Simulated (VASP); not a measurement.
# LiMo (P-6m2) in VASP: notebook

Runs on LiMo. Level: PBE. Tasks: single point, relaxation of cell and atoms.

Program: VASP 6.6.1. These are calculated values, not measurements. Logs are shortened: lines on timing, memory, paths and dates and some standing lists are left out, and cuts for length are marked.

**1. The cell of the first run**

It takes space group P-6m2 (No. 187, hexagonal). The conventional cell has a = 2.669 Å, b = 2.669 Å, c = 4.969 Å, α = 90.00°, β = 90.00°, γ = 120.00°. Li (site symmetry -6m2) has 6 Li at 2.67 Å and 6 Mo at 2.92 Å within 3.5 Å. Mo (site symmetry -6m2) has 6 Mo at 2.67 Å and 6 Li at 2.92 Å within 3.5 Å.

The cell was generated, and may not be a known phase.

**2. Single point, PBE**

Input file INCAR:

```
SYSTEM = LiMo
PREC = Accurate
ENCUT = 750
EDIFF = 1E-6
ISMEAR = 0
SIGMA = 0.1
LREAL = .FALSE.
LASPH = .TRUE.
NELM = 120
ALGO = Normal
ISIF = 2
LWAVE = .FALSE.
LCHARG = .FALSE.
GGA = PE
NBANDS = 16
GGA_COMPAT = .FALSE.
```

Input file KPOINTS:

```
regular mesh
0
G
  6 6 4
  0 0 0
```

Input file POSCAR:

```
LiMo
1.0
    2.6686631166      0.0000000026      0.0000000000
   -1.3343315605      2.3111300518      0.0000000000
    0.0000000000      0.0000000000      4.9691212321
Li Mo
1 1
Direct
    0.0000000000      0.0000000000      0.0000000000
    0.3333333333      0.6666666667      0.5000000000
```

Potentials or basis: VASP PAW PBE potentials, release 64 (Li_sv, Mo_sv).

Command:

```console
> cat potpaw_PBE.64/Li_sv/POTCAR potpaw_PBE.64/Mo_sv/POTCAR > POTCAR
> mpirun -np 1 vasp_std > vasp.out
```

OUTCAR:

```text
SYSTEM = LiMo
   PREC = Accurate
   ENCUT = 750
   EDIFF = 1E-6
   ISMEAR = 0
   LREAL = .FALSE.
   LASPH = .TRUE.
   NELM = 120
   ISIF = 2
   GGA = PE

 ion  position               nearest neighbor table
   1  0.000  0.000  0.000-   2 2.92   2 2.92   2 2.92   2 2.92   2 2.92   2 2.92
   2  0.333  0.667  0.500-   1 2.92   1 2.92   1 2.92   1 2.92   1 2.92   1 2.92

  LATTYP: Found a hexagonal cell.
 ALAT       =     2.6686631166
 C/A-ratio  =     1.8620264211

  Lattice vectors:

 A1 = (   2.6686631166,   0.0000000026,   0.0000000000)
 A2 = (  -1.3343315605,   2.3111300518,   0.0000000000)
 A3 = (   0.0000000000,   0.0000000000,   4.9691212321)

Analysis of symmetry for initial positions (statically):
=====================================================================
 Subroutine PRICEL returns:
 Original cell was already a primitive cell.

 Routine SETGRP: Setting up the symmetry group for a
 hexagonal supercell.

 Subroutine GETGRP returns: Found 12 space group operations
 (whereof 12 operations were pure point group operations)
 out of a pool of 24 trial point group operations.

The static configuration has the point symmetry D_3h.

Analysis of symmetry for dynamics (positions and initial velocities):
=====================================================================
 Subroutine PRICEL returns:
 Original cell was already a primitive cell.

 Routine SETGRP: Setting up the symmetry group for a
 hexagonal supercell.

 Subroutine GETGRP returns: Found 12 space group operations
 (whereof 12 operations were pure point group operations)
 out of a pool of 24 trial point group operations.

The dynamic configuration has the point symmetry D_3h.

 Subroutine INISYM returns: Found 12 space group operations
 (whereof 12 operations are pure point group operations),
 and found     1 'primitive' translations

----------------------------------------------------------------------------------------

                                     Primitive cell

  volume of cell :      30.6477

  direct lattice vectors                    reciprocal lattice vectors
     2.668663117  0.000000003  0.000000000     0.374719459  0.216344381  0.000000000
    -1.334331560  2.311130052  0.000000000    -0.000000000  0.432688761  0.000000000
     0.000000000  0.000000000  4.969121232     0.000000000  0.000000000  0.201242826

  length of vectors
     2.668663117  2.668663117  4.969121232     0.432688761  0.432688761  0.201242826

  position of ions in fractional coordinates (direct lattice)
     0.000000000  0.000000000  0.000000000
     0.333333333  0.666666667  0.500000000

  ion indices of the primitive-cell ions
   primitive index   ion index
                 1           1
                 2           2

----------------------------------------------------------------------------------------

 KPOINTS: regular mesh

Automatic generation of k-mesh.
 Grid dimensions read from file:
 generate k-points for:    6    6    4

 Generating k-lattice:

  Cartesian coordinates                     Fractional coordinates (reciprocal lattice)
     0.062453243  0.036057397  0.000000000     0.166666667 -0.000000000  0.000000000
    -0.000000000  0.072114794  0.000000000     0.000000000  0.166666667  0.000000000
     0.000000000  0.000000000  0.050310707     0.000000000  0.000000000  0.250000000

  Length of vectors
     0.072114794  0.072114794  0.050310707

  Shift w.r.t. Gamma in fractional coordinates (k-lattice)
     0.000000000  0.000000000  0.000000000

 Subroutine IBZKPT returns following result:
 ===========================================

 Found     21 irreducible k-points:

 Following reciprocal coordinates:
            Coordinates               Weight
  0.000000  0.000000  0.000000      1.000000
  0.166667  0.000000  0.000000      6.000000
  0.333333  0.000000  0.000000      6.000000
  0.500000  0.000000  0.000000      3.000000
  0.166667  0.166667  0.000000      6.000000
  0.333333  0.166667  0.000000     12.000000
[... 13 lines left out ...]
  0.333333  0.166667  0.500000     12.000000
  0.333333  0.333333  0.500000      2.000000
   k-points           NKPTS =     21   k-points in BZ     NKDIM =     21   number of bands    NBANDS=     16
   number of dos      NEDOS =    301   number of ions     NIONS =      2
   total plane-waves  NPLWV =  27648
   dimension x,y,z NGX =    24 NGY =   24 NGZ =   48
   dimension x,y,z NGXF=    48 NGYF=   48 NGZF=   96
   ions per type =               1   1
   NGX,Y,Z   is equivalent  to a cutoff of  14.95, 14.95, 16.06 a.u.
   NGXF,Y,Z  is equivalent  to a cutoff of  29.90, 29.90, 32.12 a.u.
 SYSTEM =  LiMo
   PREC   = accura    normal or accurate (medium, high low for compatibility)
   ISTART =      0    job   : 0-new  1-cont  2-samecut
   ICHARG =      2    charge: 1-file 2-atom 10-const
   ISPIN  =      1    spin polarized calculation?
   LNONCOLLINEAR =      F non collinear calculations
   LSORBIT =      F    spin-orbit coupling
   LASPH  =      T    aspherical Exc in radial PAW
   ENCUT  =  750.0 eV  55.12 Ry    7.42 a.u.   5.96  5.96 11.10*2*pi/ulx,y,z
   NELM   =    120;   NELMIN=  2; NELMDL= -5     # of ELM steps
   EDIFF  = 0.1E-05   stopping-criterion for ELM
   LREAL  =      F    real-space projection
   EDIFFG = 0.1E-04   stopping-criterion for IOM
   NSW    =      0    number of steps for IOM
   IBRION =     -1    ionic relax: 0-MD 1-quasi-New 2-CG
   NFREE  =      0    steps in history (QN), initial steepest desc. (CG)
   ISIF   =      2    stress and relaxation
   ISYM   =      2    0-nonsym 1-usesym 2-fastsym
   POTIM  = 0.5000    time-step for ionic-motion
   TEBEG  =    0.0;   TEEND  =   0.0 temperature during run
   PSTRESS=    0.0 pullay stress
   NELECT =      17.0000    total number of electrons
   NUPDOWN=      -1.0000    fix difference up-down
   EMIN   =  10.00;   EMAX   =-10.00  energy-range for DOS
   EFERMI =   0.00;   METHOD = LEGACY
   ISMEAR =     0;   SIGMA  =   0.10  broadening in eV -4-tet -1-fermi 0-gaus
   EFERMI_NEDOS =   21; number of points for ismear=-14 and -15
   IALGO  =     38    algorithm
   IMIX   =      4    mixing-type and parameters
     AMIX     =   0.40;   BMIX     =  1.00
     AMIX_MAG =   1.60;   BMIX_MAG =  1.00
  volume/ion in A,a.u.               =      15.32       103.41
  Fermi-wavevector in a.u.,A,eV,Ry     =   1.345112  2.541894 24.617392  1.809327
  Thomas-Fermi vector in A             =   2.473052
   LORBIT       =      0    0 simple, 1 ext, 2 COOP (PROOUT), +10 PAW based schemes
   GGA     = PE    functional components
   LHFCALC =     F    Hartree Fock is set to
   AEXX    =    0.0000 exact exchange contribution
   IVDW    =     0    specifies the selected vdW correction
   LEPSILON=     F    determine dielectric tensor
   LRPA    =     F    only Hartree local field effects (RPA)
 non-spin polarized calculation
 Gauss-broadening in eV      SIGMA  =   0.10
  energy-cutoff  :      750.00
  volume of cell :       30.65
 maximum number of plane-waves:      1446
 NGX is ok and might be reduce to    24

 number of electron      16.9999996 magnetization

 Free energy of the ion-electron system (eV)
  ---------------------------------------------------
  ext. energy  EPLUGINS =         0.00000000
  ---------------------------------------------------
  free energy    TOTEN  =       -11.89899334 eV

  energy without entropy =      -11.87878607  energy(sigma->0) =      -11.88888970

 E-fermi :   7.0119     XC(G=0): -10.7423

 val. band max:        6.9614270792   @ k =   0.3333   0.1667   0.5000
 cond. band min:       7.0617477827   @ k =   0.3333   0.1667   0.5000
 fundamental gap:      0.1003207035
 Fermi energy:         7.0119083491

 k-point     1 :       0.0000    0.0000    0.0000
  band No.  band energies     occupation
      1     -54.2724      2.00000
      2     -38.4545      2.00000
      3     -28.3056      2.00000
      4     -27.4421      2.00000
      5     -27.4421      2.00000
      6       1.0635      2.00000
[... 8 lines left out ...]
     15      21.8107      0.00000
     16      25.0138      0.00000

 k-point     2 :       0.1667    0.0000    0.0000
  band No.  band energies     occupation
      1     -54.2010      2.00000
      2     -38.4409      2.00000
      3     -28.2399      2.00000
      4     -27.8773      2.00000
      5     -27.5403      2.00000
      6       2.0913      2.00000
[... 8 lines left out ...]
     15      22.7295      0.00000
     16      23.0418      0.00000

 k-point     3 :       0.3333    0.0000    0.0000
  band No.  band energies     occupation
      1     -54.0553      2.00000
      2     -38.4135      2.00000
      3     -28.6997      2.00000
      4     -28.1062      2.00000
      5     -27.7319      2.00000
      6       2.6236      2.00000
[... 8 lines left out ...]
     15      20.1380      0.00000
     16      20.4487      0.00000

 k-point     4 :       0.5000    0.0000    0.0000
  band No.  band energies     occupation
      1     -53.9808      2.00000
      2     -38.3998      2.00000
      3     -29.0906      2.00000
      4     -28.0382      2.00000
      5     -27.8254      2.00000
      6       2.1430      2.00000
[... 8 lines left out ...]
     15      18.1467      0.00000
     16      19.4558      0.00000
[... 267 lines left out ...]
 k-point    19 :       0.1667    0.1667    0.5000
  band No.  band energies     occupation
      1     -54.0922      2.00000
      2     -38.4206      2.00000
      3     -28.4193      2.00000
      4     -28.1398      2.00000
      5     -27.7730      2.00000
      6       4.0910      2.00000
[... 8 lines left out ...]
     15      19.0208      0.00000
     16      21.7293      0.00000

 k-point    20 :       0.3333    0.1667    0.5000
  band No.  band energies     occupation
      1     -53.9811      2.00000
      2     -38.3998      2.00000
      3     -28.8884      2.00000
      4     -28.0567      2.00000
      5     -28.0390      2.00000
      6       3.4354      2.00000
[... 8 lines left out ...]
     15      18.9241      0.00000
     16      19.6712      0.00000

 k-point    21 :       0.3333    0.3333    0.5000
  band No.  band energies     occupation
      1     -53.9438      2.00000
      2     -38.3929      2.00000
      3     -28.6090      2.00000
      4     -28.6070      2.00000
      5     -28.0052      2.00000
      6       4.8704      2.00000
[... 8 lines left out ...]
     15      16.4185      0.00000
     16      18.6910      0.00000

------------------------ aborting loop because EDIFF is reached ----------------------------------------

  FORCE on cell =-STRESS in cart. coord.  units (eV):
  Direction    XX          YY          ZZ          XY          YZ          ZX
  --------------------------------------------------------------------------------------
  -------------------------------------------------------------------------------------
  Total        0.0301568      0.0301568     -0.0103543      0.0000000      0.0000000      0.0000000
  in kB        1.5765137      1.5765137     -0.5412962      0.0000000      0.0000000      0.0000000
  external PRESSURE =       0.8705771 kB  Pullay stress =       0.0000000 kB

 VOLUME and BASIS-vectors are now :
 -----------------------------------------------------------------------------
  energy-cutoff  :      750.00
  volume of cell :       30.65
      direct lattice vectors                 reciprocal lattice vectors
     2.668663117  0.000000003  0.000000000     0.374719459  0.216344381  0.000000000
    -1.334331560  2.311130052  0.000000000    -0.000000000  0.432688761  0.000000000
     0.000000000  0.000000000  4.969121232     0.000000000  0.000000000  0.201242826

 POSITION                                       TOTAL-FORCE (eV/Angst)
 -----------------------------------------------------------------------------------
      0.00000      0.00000      0.00000        -0.000000     -0.000000      0.000000
     -0.00000      1.54075      2.48456         0.000000      0.000000      0.000000
 -----------------------------------------------------------------------------------
    total drift:                                0.000000     -0.000000     -0.000000

  FREE ENERGIE OF THE ION-ELECTRON SYSTEM (eV)
  ---------------------------------------------------
  free  energy   TOTEN  =       -11.8989933378 eV

  energy  without entropy=      -11.8787860699  energy(sigma->0) =      -11.88888970
```

Run time: 15 s. Hardware: 1 thread of Intel Xeon (Emerald Rapids), shared host; peak memory 0.17 GiB.

Results:

```yaml
Free_energy: -11.8990 eV
Pressure: 0.1 GPa
Band_gap_on_the_k_mesh: zero (an odd number of electrons rules out a gap without spin polarisation)
```

Stress tensor (GPa, compression positive):
```
 0.16  0.00  0.00
 0.00  0.16  0.00
 0.00  0.00 -0.05
```

Levels at points of the mesh, in eV from the Fermi level:
```
           k point  band 7  band 8  band 9  band 10  band 11  band 12
(0.00, 0.00, 0.00)   -3.60   -0.90   -0.90    -0.55     2.53     2.53
(0.50, 0.00, 0.00)   -3.43   -1.06    1.37     1.87     4.72     5.45
(0.00, 0.00, 0.50)   -2.64   -2.61   -0.89    -0.89     2.51     2.51
(0.50, 0.00, 0.50)   -3.55    0.37    1.31     1.45     2.63     4.72
```

Caveat: the k points lie up to 0.45 Å⁻¹ apart, too coarse for converged energies and pressures of a metal.

**3. Single point, PBE**

Input file INCAR:

```
SYSTEM = LiMo
PREC = Accurate
ENCUT = 750
EDIFF = 1E-6
ISMEAR = 0
SIGMA = 0.1
LREAL = .False.
LASPH = .True.
NELM = 120
ALGO = Normal
ISIF = 2
LWAVE = .False.
LCHARG = .False.
GGA = PE
NBANDS = 16
GGA_COMPAT = .False.
```

Input file KPOINTS:

```
regular mesh
0
Gamma
  9 9 4
  0 0 0
```

Input file POSCAR:

```
LiMo
1.0
    2.6651228538      0.0000000000      0.0000000000
   -1.3325614269      2.3080640956      0.0000000000
    0.0000000000      0.0000000000      4.9838982556
Li Mo
1 1
Direct
    0.0000000000      0.0000000000      0.0000000000
    0.3333333333      0.6666666667      0.5000000000
```

Potentials or basis: VASP PAW PBE potentials, release 64 (Li_sv, Mo_sv).

Command:

```console
> cat potpaw_PBE.64/Li_sv/POTCAR potpaw_PBE.64/Mo_sv/POTCAR > POTCAR
> mpirun -np 1 vasp_std > vasp.out
```

It took 26 s on 1 thread of Intel Xeon 8481C, shared host; peak memory 0.18 GiB.

It converged, with:

| Item | Value |
| --- | --- |
| Free energy | -11.9866 eV |
| Pressure | 0.1 GPa |
| Band gap on the k mesh | zero (an odd number of electrons rules out a gap without spin polarisation) |

Stress tensor (GPa, compression positive):
```
 0.16  0.00  0.00
 0.00  0.16  0.00
 0.00  0.00 -0.09
```

Levels at points of the mesh, in eV from the Fermi level:
```tsv
k point	band 5	band 6	band 7	band 8	band 9	band 10	band 11	band 12	band 13	band 14
(0.00, 0.00, 0.00)	-34.01	-5.58	-3.30	-0.45	-0.45	-0.32	2.93	2.93	6.02	14.68
(0.00, 0.00, 0.50)	-34.01	-5.32	-2.43	-2.33	-0.44	-0.44	2.91	2.91	8.70	12.20
```

**4. Relaxation of cell and atoms, PBE**

This run uses another cell than the first one, of 18.32 Å³/atom.

Input file INCAR:

```
ALGO = Normal
EDIFF = 1E-7
EDIFFG = -0.04
ENCUT = 750
GGA = PE
GGA_COMPAT = False
IBRION = 2
ISIF = 3
ISMEAR = 0
LASPH = True
LCHARG = False
LREAL = False
LWAVE = False
NELM = 120
NELMIN = 4
NSW = 90
PREC = Accurate
SIGMA = 0.1
```

Input file KPOINTS:

```
k-points
0
Gamma
  6 6 4
```

Input file POSCAR:

```
LiMo
1.0
    2.9633663100      0.0000000000      0.0000000000
   -1.4816831600      2.5663505100      0.0000000000
    0.0000000000      0.0000000000      4.8173078800
Li Mo
1 1
Direct
    0.0000000000      0.0000000000      0.0000000000
    0.3333333300      0.6666666700      0.5000000000
```

Command:

```console
> cat potpaw_PBE.64/Li_sv/POTCAR potpaw_PBE.64/Mo_sv/POTCAR > POTCAR
> mpirun -np 1 vasp_std > vasp.out
```

Run time: 50 s. Hardware: 1 thread of Intel Xeon 8481C, shared host; peak memory 0.2 GiB.

Results (log left out):

- Free energy: -11.9005 eV
- Relaxed volume: 15.33 Å³/atom
- Relaxed cell: a = 2.667 Å, b = 2.667 Å, c = 4.976 Å, α = 90.00°, β = 90.00°, γ = 120.00°
- Space group after relaxing (to 0.1 Å): P-6m2 (No. 187)
- Energy gained by relaxing: 313.4 meV/atom
- Ionic steps: 5
- Pressure after relaxing: 0.2 GPa
- Band gap on the k mesh: zero (an odd number of electrons rules out a gap without spin polarisation)

Stress tensor (GPa, compression positive):
```
 0.39  0.00  0.00
 0.00  0.39  0.00
 0.00  0.00 -0.28
```

Step by step:
```
step  energy change (eV)  largest force (eV/Å)  pressure (GPa)  volume (Å³)
   1              0.0000                0.0000          -15.01        36.64
   2             -0.5355                0.0000           11.21        28.05
   3             -0.6187                0.0000            1.43        29.97
   4             -0.6264                0.0000            0.60        30.46
   5             -0.6267                0.0000            0.17        30.66
```

Final structure:
```cif
data_structure
_symmetry_space_group_name_H-M 'P 1'
_symmetry_Int_Tables_number 1
_cell_length_a 2.6674
_cell_length_b 2.6674
_cell_length_c 4.9760
_cell_angle_alpha 90.000
_cell_angle_beta 90.000
_cell_angle_gamma 120.000
_cell_volume 30.66
loop_
_atom_site_label
_atom_site_type_symbol
_atom_site_fract_x
_atom_site_fract_y
_atom_site_fract_z
_atom_site_occupancy
Li1 Li 0.00000 0.00000 0.00000 1
Mo1 Mo 0.33333 0.66667 0.50000 1
```

Levels at points of the mesh, in eV from the Fermi level:
| k point | band 5 | band 6 | band 7 | band 8 | band 9 | band 10 | band 11 | band 12 |
| --- | --- | --- | --- | --- | --- | --- | --- | --- |
| (0.00, 0.00, 0.00) | -34.45 | -5.95 | -3.61 | -0.90 | -0.90 | -0.56 | 2.53 | 2.53 |
| (0.50, 0.00, 0.00) | -34.84 | -4.88 | -3.44 | -1.06 | 1.37 | 1.87 | 4.73 | 5.44 |
| (0.00, 0.00, 0.50) | -34.45 | -5.73 | -2.65 | -2.62 | -0.90 | -0.90 | 2.51 | 2.51 |
| (0.50, 0.00, 0.50) | -34.84 | -4.86 | -3.56 | 0.36 | 1.31 | 1.44 | 2.63 | 4.73 |

Caveat: the k points lie up to 0.45 Å⁻¹ apart in the final cell, too coarse for converged energies and pressures of a metal; the volume moved by over 15 % at a fixed basis, so the end points are rough.

**5. Summary**

```csv
task,cell,k mesh,gap on the mesh (eV),pressure (GPa)
single point,"a = 2.669, b = 2.669, c = 4.969 Å, angles 90.0, 90.0, 120.0°, 2 atoms",6 × 6 × 4,none,0.1
single point,"a = 2.665, b = 2.665, c = 4.984 Å, angles 90.0, 90.0, 120.0°, 2 atoms",9 × 9 × 4,none,0.1
relaxation of cell and atoms,"relaxed from a = 2.963, b = 2.963, c = 4.817 Å, angles 90.0, 90.0, 120.0°, 2 atoms",6 × 6 × 4,none,0.2
```

Alike in all rows: level PBE; potentials or basis VASP PAW PBE potentials, release 64 (Li_sv, Mo_sv); no spin polarisation; cutoff (eV) 750; smearing gaussian 0.1 eV.

Caveats: some runs use coarse meshes; the volume moved by over 15 % at a fixed basis, so the end points are rough (at least some runs).

Absolute energies hang on the potentials; compare differences alone.

The gap in the log of VASP goes by the Fermi energy; the results here count the filled bands.